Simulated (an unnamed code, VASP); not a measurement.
Two plane-wave programs on TiTe

Contents of INCAR:

```
ALGO     = Normal         # electronic algorithm
EDIFF    = 1E-6           # SCF threshold, eV
ENCUT    = 500            # plane-wave cutoff, eV
GGA      = PE             # functional
GGA_COMPAT= F            
ISIF     = 2              # what is computed and relaxed
ISMEAR   = -1             # smearing method
LASPH    = T              # aspherical terms in the spheres
LCHARG   = F              # write CHGCAR
LREAL    = F              # projectors in reciprocal space
LWAVE    = F              # write WAVECAR
NBANDS   = 16             # bands
NELM     = 120            # most SCF steps
PREC     = Accurate       # precision mode
SIGMA    = 0.05           # smearing width, eV
```

File KPOINTS:

```
k-points
0
Gamma
  8 8 8
```

File POSCAR:

```
TiTe
1.0
    0.0000000000      3.1098872287      3.1098872287
    3.1098872287      0.0000000000      3.1098872287
    3.1098872287      3.1098872287      0.0000000000
Ti Te
1 1
Direct
    0.5000000000      0.5000000000      0.5000000000
    0.0000000000      0.0000000000      0.0000000000
```

Contents of input.yaml:

```yaml
crystal:
  lattice:
    - [0.0, 3.1098872287, 3.1098872287]
    - [3.1098872287, 0.0, 3.1098872287]
    - [3.1098872287, 3.1098872287, 0.0]
  atoms:
    - { symbol: Ti, position: [0.5, 0.5, 0.5] }
    - { symbol: Te, position: [0.0, 0.0, 0.0] }
hamiltonian:
  xc: pbe
  pseudopotentials: { kind: paw, paw: { folder: soft_1 } }
kpoints:
  mp_grid: { grid: [8, 8, 8] }
scf:
  occupations: { method: fermi_dirac, width: 0.05 }
output:
  forces: true
  stress: true
  eigenvalues: true
  write_density: true
  write_potential: true
  elf: true
  volumetric_format: npy
```

Alike in both runs: task single point; functional PBE; k mesh 8 × 8 × 8; occupations fermi-dirac, width 0.05 eV; no spin polarisation.

|  | VASP | unnamed code |
| --- | --- | --- |
| version | VASP 6.6.1 | unnamed code |
| potentials or method | VASP PAW PBE potentials, release 64 (Ti_sv, Te) | unnamed-code PAW soft_1 |
| plane-wave cutoff (eV) | 500 | 420 |
| valence electrons in the cell | 18 | 28 |

|  | VASP | unnamed code | unnamed code less VASP |
| --- | --- | --- | --- |
| gap on the k mesh at the Fermi level (eV) | none | none | - |
| pressure (GPa) | -11.7 | -11.7 | 0.00 |

A gap of «none» marks a metal or a gap that the smearing closes. VASP's potentials hold 18 valence electrons a cell and the unnamed code's 28, so a difference there can come from the potentials and not from the codes.

Neither program's run includes spin-orbit coupling.

How long it took:

- unnamed code: 2.2 s of wall time on 1 thread of an Intel Xeon at 2.3 GHz, started by `dft run input.yaml --threads 1 --pin off --max-ram 3584MiB --backend cpu --events-out ev --progress --plain --runs-dir out`.

Each time is that of a single run on a shared host, so it is rough. A time includes anything else that the run computed. The unnamed code was a development build.
